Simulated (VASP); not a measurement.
# ErCl (P-6m2) in VASP: vibrations by perturbation theory with PBE

Aim: the vibrations by perturbation theory of ErCl with PBE.

Everything below comes from runs of VASP 6.6.1. Logs are shortened: lines on timing, memory, paths and dates and some standing lists are left out, and cuts for length are marked.

## Step 1: The cell of the first run

The structure is hexagonal, space group P-6m2 (No. 187). Conventional cell: a = 3.442 Å, b = 3.442 Å, c = 4.348 Å, α = 90.00°, β = 90.00°, γ = 120.00°. Er (site symmetry -6m2) has 6 Cl at 2.95 Å and 6 Er at 3.44 Å within 3.9 Å. Cl (site symmetry -6m2) has 6 Er at 2.95 Å and 6 Cl at 3.44 Å within 3.9 Å.

## Step 2: Vibrations by perturbation theory, PBE

INCAR reads:

```
SYSTEM = ErCl
PREC = Accurate
ENCUT = 500
EDIFF = 1E-8
ISMEAR = -1
SIGMA = 0.15
LREAL = .FALSE.
LASPH = .TRUE.
NELM = 200
ALGO = Normal
ISIF = 2
LWAVE = .FALSE.
LCHARG = .FALSE.
GGA = PE
NBANDS = 15
IBRION = 8
NSW = 1
GGA_COMPAT = .FALSE.
LMAXMIX = 6
```

KPOINTS reads:

```
regular mesh
0
G
  18 18 14
  0 0 0
```

POSCAR reads:

```
ErCl
1.0
    3.4423052050      0.0000000000      0.0000000000
   -1.7211526025      2.9811237551      0.0000000000
    0.0000000000      0.0000000000      4.3482143800
Er Cl
1 1
Direct
    0.0000000000      0.0000000000      0.5000000000
    0.6666666667      0.3333333333      0.0000000000
```

Potentials or basis: VASP PAW PBE potentials, release 64 (Er_3, Cl), 4f in core.

Started as:

```bash
cat potpaw_PBE.64/Er_3/POTCAR potpaw_PBE.64/Cl/POTCAR > POTCAR
mpirun -np 1 vasp_std > vasp.out
```

OUTCAR:

```text
SYSTEM = ErCl
   PREC = Accurate
   ENCUT = 500
   EDIFF = 1E-8
   ISMEAR = -1
   LREAL = .FALSE.
   LASPH = .TRUE.
   NELM = 200
   ISIF = 2
   GGA = PE
   IBRION = 8
   NSW = 1

 ion  position               nearest neighbor table
   1  0.000  0.000  0.500-   2 2.95   2 2.95   2 2.95   2 2.95   2 2.95   2 2.95
   2  0.667  0.333  0.000-   1 2.95   1 2.95   1 2.95   1 2.95   1 2.95   1 2.95

  LATTYP: Found a hexagonal cell.
 ALAT       =     3.4423052050
 C/A-ratio  =     1.2631693360

  Lattice vectors:

 A1 = (   3.4423052050,   0.0000000000,   0.0000000000)
 A2 = (  -1.7211526025,   2.9811237551,   0.0000000000)
 A3 = (   0.0000000000,   0.0000000000,   4.3482143800)

Analysis of symmetry for initial positions (statically):
=====================================================================
 Subroutine PRICEL returns:
 Original cell was already a primitive cell.

 Routine SETGRP: Setting up the symmetry group for a
 hexagonal supercell.

 Subroutine GETGRP returns: Found 12 space group operations
 (whereof 12 operations were pure point group operations)
 out of a pool of 24 trial point group operations.

The static configuration has the point symmetry D_3h.

Analysis of symmetry for dynamics (positions and initial velocities):
=====================================================================
 Subroutine PRICEL returns:
 Original cell was already a primitive cell.

 Routine SETGRP: Setting up the symmetry group for a
 hexagonal supercell.

 Subroutine GETGRP returns: Found 12 space group operations
 (whereof 12 operations were pure point group operations)
 out of a pool of 24 trial point group operations.

The dynamic configuration has the point symmetry D_3h.

 Subroutine INISYM returns: Found 12 space group operations
 (whereof 12 operations are pure point group operations),
 and found     1 'primitive' translations

----------------------------------------------------------------------------------------

                                     Primitive cell

  volume of cell :      44.6211

  direct lattice vectors                    reciprocal lattice vectors
     3.442305205  0.000000000  0.000000000     0.290503003  0.167721987  0.000000000
    -1.721152602  2.981123755  0.000000000     0.000000000  0.335443974  0.000000000
     0.000000000  0.000000000  4.348214380     0.000000000  0.000000000  0.229979461

  length of vectors
     3.442305205  3.442305205  4.348214380     0.335443974  0.335443974  0.229979461

  position of ions in fractional coordinates (direct lattice)
     0.000000000  0.000000000  0.500000000
     0.666666667  0.333333333  0.000000000

  ion indices of the primitive-cell ions
   primitive index   ion index
                 1           1
                 2           2

----------------------------------------------------------------------------------------

 KPOINTS: regular mesh

Automatic generation of k-mesh.
 Grid dimensions read from file:
 generate k-points for:   18   18   14

 Generating k-lattice:

  Cartesian coordinates                     Fractional coordinates (reciprocal lattice)
     0.016139056  0.009317888  0.000000000     0.055555556  0.000000000  0.000000000
     0.000000000  0.018635776  0.000000000     0.000000000  0.055555556  0.000000000
     0.000000000  0.000000000  0.016427104     0.000000000  0.000000000  0.071428571

  Length of vectors
     0.018635776  0.018635776  0.016427104

  Shift w.r.t. Gamma in fractional coordinates (k-lattice)
     0.000000000  0.000000000  0.000000000

 Subroutine IBZKPT returns following result:
 ===========================================

 Found    296 irreducible k-points:

 Following reciprocal coordinates:
            Coordinates               Weight
  0.000000  0.000000  0.000000      1.000000
  0.055556  0.000000  0.000000      6.000000
  0.111111  0.000000  0.000000      6.000000
  0.166667  0.000000  0.000000      6.000000
  0.222222  0.000000  0.000000      6.000000
  0.277778  0.000000  0.000000      6.000000
[... 16 lines left out ...]
  0.333333  0.111111  0.000000     12.000000
  0.388889  0.111111  0.000000     12.000000
 [... further k-points ...]
   k-points           NKPTS =    296   k-points in BZ     NKDIM =    296   number of bands    NBANDS=     15
[... 16 lines left out ...]
   NELM   =    200;   NELMIN=  2; NELMDL= -5     # of ELM steps
   EDIFF  = 0.1E-07   stopping-criterion for ELM
   LREAL  =      F    real-space projection
   EDIFFG = 0.1E-06   stopping-criterion for IOM
   NSW    =      1    number of steps for IOM
   IBRION =      8    ionic relax: 0-MD 1-quasi-New 2-CG
   NFREE  =      0    steps in history (QN), initial steepest desc. (CG)
   ISIF   =      2    stress and relaxation
   ISYM   =      2    0-nonsym 1-usesym 2-fastsym
   POTIM  = 0.5000    time-step for ionic-motion
   TEBEG  =    0.0;   TEEND  =   0.0 temperature during run
   PSTRESS=    0.0 pullay stress
   NELECT =      16.0000    total number of electrons
   NUPDOWN=      -1.0000    fix difference up-down
   EMIN   =  10.00;   EMAX   =-10.00  energy-range for DOS
   EFERMI =   0.00;   METHOD = LEGACY
   ISMEAR =    -1;   SIGMA  =   0.15  broadening in eV -4-tet -1-fermi 0-gaus
   EFERMI_NEDOS =   21; number of points for ismear=-14 and -15
   IALGO  =     38    algorithm
   IMIX   =      4    mixing-type and parameters
     AMIX     =   0.40;   BMIX     =  1.00
     AMIX_MAG =   1.60;   BMIX_MAG =  1.00
  volume/ion in A,a.u.               =      22.31       150.56
  Fermi-wavevector in a.u.,A,eV,Ry     =   1.163058  2.197861 18.404655  1.352704
  Thomas-Fermi vector in A             =   2.299612
   LORBIT       =      0    0 simple, 1 ext, 2 COOP (PROOUT), +10 PAW based schemes
   GGA     = PE    functional components
   LHFCALC =     F    Hartree Fock is set to
   AEXX    =    0.0000 exact exchange contribution
   IVDW    =     0    specifies the selected vdW correction
   LEPSILON=     F    determine dielectric tensor
   LRPA    =     F    only Hartree local field effects (RPA)
 non-spin polarized calculation
  energy-cutoff  :      500.00
  volume of cell :       44.62
 maximum number of plane-waves:      1150
 NGX is ok and might be reduce to    28
   NGX = 13   NGY = 13   NGZ = 15

--------------------------------------- Ionic step        1  -------------------------------------------

 number of electron      16.0000003 magnetization

 Free energy of the ion-electron system (eV)
  ---------------------------------------------------
  ext. energy  EPLUGINS =         0.00000000
  ---------------------------------------------------
  free energy    TOTEN  =        -8.79697627 eV

  energy without entropy =       -8.75710290  energy(sigma->0) =       -8.77703959

 E-fermi :   6.1102     XC(G=0): -10.2812

 val. band max:        6.1002051307   @ k =   0.3333   0.3333   0.5000
 cond. band min:       6.1413504557   @ k =   0.2222   0.2222   0.0000
 fundamental gap:      0.0411453250
 Fermi energy:         6.1102488570

 k-point     1 :       0.0000    0.0000    0.0000
  band No.  band energies     occupation
      1     -19.8806      2.00000
      2     -19.1811      2.00000
      3     -19.1811      2.00000
      4     -12.7431      2.00000
      5      -0.7691      2.00000
      6       0.8340      2.00000
      7       0.8340      2.00000
      8       2.6513      2.00000
      9       6.5069      0.13271
     10       8.0453      0.00000
     11       8.0453      0.00000
     12       9.4291      0.00000
     13       9.4291      0.00000
     14      13.0180      0.00000
[... 401 lines left out ...]
      2     -19.7264      2.00000
      3     -19.3511      2.00000
      4     -11.9752      2.00000
      5      -2.1061      2.00000
      6      -0.9981      2.00000
      7       0.0598      2.00000
      8       4.8271      1.99961
      9       6.9619      0.00682
     10       7.5978      0.00010
     11       8.9559      0.00000
     12       9.1138      0.00000
     13      12.1552      0.00000
     14      12.9317      0.00000
     15      13.5857      0.00000

 [... further k-points ...]

------------------------ aborting loop because EDIFF is reached ----------------------------------------

  FORCE on cell =-STRESS in cart. coord.  units (eV):
  Direction    XX          YY          ZZ          XY          YZ          ZX
  --------------------------------------------------------------------------------------
  -------------------------------------------------------------------------------------
  Total        0.0545553      0.0545553     -0.0003407     -0.0000000      0.0000000     -0.0000000
  in kB        1.9588755      1.9588755     -0.0122334     -0.0000000      0.0000000     -0.0000000
  external PRESSURE =       1.3018392 kB  Pullay stress =       0.0000000 kB

 VOLUME and BASIS-vectors are now :
 -----------------------------------------------------------------------------
  energy-cutoff  :      500.00
  volume of cell :       44.62
      direct lattice vectors                 reciprocal lattice vectors
     3.442305205  0.000000000  0.000000000     0.290503003  0.167721987  0.000000000
    -1.721152602  2.981123755  0.000000000     0.000000000  0.335443974  0.000000000
     0.000000000  0.000000000  4.348214380     0.000000000  0.000000000  0.229979461

 POSITION                                       TOTAL-FORCE (eV/Angst)
 -----------------------------------------------------------------------------------
      0.00000      0.00000      2.17411         0.000000      0.000000      0.000000
      1.72115      0.99371      0.00000        -0.000000      0.000000      0.000000
 -----------------------------------------------------------------------------------
    total drift:                               -0.000000      0.000000      0.000000

  FREE ENERGIE OF THE ION-ELECTRON SYSTEM (eV)
  ---------------------------------------------------
  free  energy   TOTEN  =        -8.7969762698 eV

  energy  without entropy=       -8.7571029039  energy(sigma->0) =       -8.77703959

[... ionic steps 2 to 3 ...]

--------------------------------------- Ionic step        4  -------------------------------------------

------------------------ aborting loop because EDIFF is reached ----------------------------------------
[... 11 lines left out ...]
[... ionic steps 8 to 8 ...]

--------------------------------------- Ionic step        9  -------------------------------------------

 Free energy of the ion-electron system (eV)
  ---------------------------------------------------
  ---------------------------------------------------
  free energy    TOTEN  =        -0.20684205 eV

  energy without entropy =       -0.20684205

------------------------ aborting loop because EDIFF is reached ----------------------------------------

 INTERNAL STRAIN TENSOR  FOR ION    2  DIRECTION 3   (eV/Angst):
 -----------------------------------------------------------------------------
     0.00036  0.00000  0.00000
    -0.00000  0.00036 -0.00000
     0.00000 -0.00000  0.02080

 INTERNAL STRAIN TENSOR FOR ION    2 for displacements in x,y,z  (eV/Angst):
          X           Y           Z          XY          YZ          ZX
  --------------------------------------------------------------------------------
  x     0.00000    -0.00000     0.00000     1.20680     0.00000     0.00000
  y     1.20680    -1.20680     0.00000     0.00000     0.00000     0.00000
  z     0.00000     0.00000     0.00000     0.00000     0.00000     0.00000

 SECOND DERIVATIVES (NOT SYMMETRIZED)
 ------------------------------------
               1X          1Y          1Z          2X          2Y          2Z
  1X    -1.469284    0.000000    0.000000    1.469284    0.000000    0.000000
  1Y     0.000000   -1.469284    0.000000    0.000000    1.469284    0.000000
  1Z     0.000000    0.000000   -2.500876    0.000000    0.000000    2.500876
  2X     1.457937    0.000000    0.000000   -1.457937    0.000000    0.000000
  2Y     0.000000    1.457937    0.000000    0.000000   -1.457937    0.000000
  2Z    -0.000000    0.000000    2.508381    0.000000    0.000000   -2.508381

 Eigenvectors and eigenvalues of the dynamical matrix
 ----------------------------------------------------

   1 f  =    4.576697 THz    28.756234 2PiTHz  152.662170 cm-1    18.927688 meV
             X         Y         Z           dx          dy          dz
      0.000000  0.000000  2.174107     0.000000    0.000000   -0.417685
      1.721153  0.993708  0.000000    -0.000000    0.000000    0.908592
[... 21 lines left out ...]
   6 f/i=    0.005156 THz     0.032395 2PiTHz    0.171977 cm-1     0.021322 meV
             X         Y         Z           dx          dy          dz
      0.000000  0.000000  2.174107    -0.641866    0.641867    0.000000
      1.721153  0.993708  0.000000    -0.296661    0.296661    0.000000

--------------------------------------------------------------------------------------------------------

 ELASTIC MODULI CONTR FROM IONIC RELAXATION (kBar)
 Direction    XX          YY          ZZ          XY          YZ          ZX
 --------------------------------------------------------------------------------
 XX         -62.8343     62.8343      0.0000     -0.0000      0.0000      0.0000
 YY          62.8343    -62.8343      0.0000      0.0000      0.0000      0.0000
 ZZ           0.0000      0.0000      0.0000      0.0000      0.0000      0.0000
 XY          -0.0000      0.0000      0.0000    -62.8343      0.0000      0.0000
 YZ           0.0000      0.0000      0.0000      0.0000      0.0000      0.0000
 ZX           0.0000      0.0000      0.0000      0.0000      0.0000      0.0000
 --------------------------------------------------------------------------------
```

Run time: 24 min. Hardware: 1 thread of Intel Xeon 6975P-C (Granite Rapids), shared host; peak memory 1.6 GiB.

What came out:

| Item | Value |
| --- | --- |
| Highest phonon frequency at Γ, LO-TO splitting left out | 153 cm⁻¹ |

Phonon frequencies in cm⁻¹ (negative: imaginary):
| q point | frequencies |
| --- | --- |
| (0.000, 0.000, 0.000) | 0 0 0 116 116 153 |

Caveat: spin-orbit coupling is left out, which moves the levels of the heavy elements; the 4f electrons are frozen in the core, so they carry no moment and show no levels; the run has no spin polarisation. Spin polarisation is off, so any magnetic state and its effect on volume and gap are missing.
